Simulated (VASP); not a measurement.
Write the native input for VASP 6.6.1 that does the following.

| Property | Result |
| --- | --- |
| Task | single point |
| Functional | LDA |
| Potentials or basis | VASP PAW LDA potentials, release 64 (Li_sv, Nb_sv, O) |
| Cutoff | 520 eV |
| k mesh | 6 × 6 × 6 |
| Occupations | gaussian, width 0.05 eV |
| Spin | no spin polarisation |
| Dipole correction | no |
| Further INCAR settings | ALGO = Normal; EDIFF = 1e-07; NBANDS = 45 |

The structure of LiNbO3 lies in POSCAR:

```
LiNbO3
1.0
    2.5620337041      1.4791908488      4.5184286557
   -2.5620337041      1.4791908488      4.5184286557
    0.0000000000     -2.9583816974      4.5184286558
Li Nb O
2 2 6
Direct
    0.2500000000      0.2500000000      0.2500000000
    0.7500000000      0.7500000000      0.7500000000
    0.0000000000      0.0000000000      0.0000000000
    0.5000000000      0.5000000000      0.5000000000
    0.1635263843      0.3643590610      0.7221145547
    0.7500000000      0.1254341576      0.3745658424
    0.3745658424      0.7500000000      0.1254341576
    0.8745658424      0.6254341576      0.2500000000
    0.2500000000      0.8745658424      0.6254341576
    0.6254341576      0.2500000000      0.8745658424
```

This cell differs from its parent crystal: atom 5 (O) moved +0.175 Å along Cartesian [1 1 0].

One way to write it, as run:

INCAR

```
  PREC = Accurate
  ENCUT = 520
  EDIFF = 1E-7
  ISMEAR = 0
  SIGMA = 0.05
  LREAL = False
  LASPH = True
  NELM = 100
  ALGO = Normal
  ISIF = 2
  LWAVE = False
  LCHARG = False
  NBANDS = 45
```

KPOINTS

```
regular mesh
0
Gamma
  6 6 6
```

Potentials or basis: VASP PAW LDA potentials, release 64 (Li_sv, Nb_sv, O).

Run with:

```bash
$ cat potpaw_LDA.64/Li_sv/POTCAR potpaw_LDA.64/Nb_sv/POTCAR potpaw_LDA.64/O/POTCAR > POTCAR
$ mpirun -np 1 vasp_std > vasp.out
```

It gave:

| Item | Value |
| --- | --- |
| Largest force | 2.917 eV/Å |
| Band gap on the k mesh | 2.58 eV (least direct gap 2.71 eV) |

Caveat: the cell differs from its parent crystal (atom 5 (O) moved +0.175 Å along Cartesian [1 1 0]); forces of over 1 eV/Å act on the atoms, so gaps and moduli don't describe the material at rest.

Run time: 15 min on 1 thread of Intel(R) Xeon(R) Platinum 8259CL CPU @ 2.50GHz (Skylake/Cascade Lake) (shared host), peak memory 0.48 GiB.
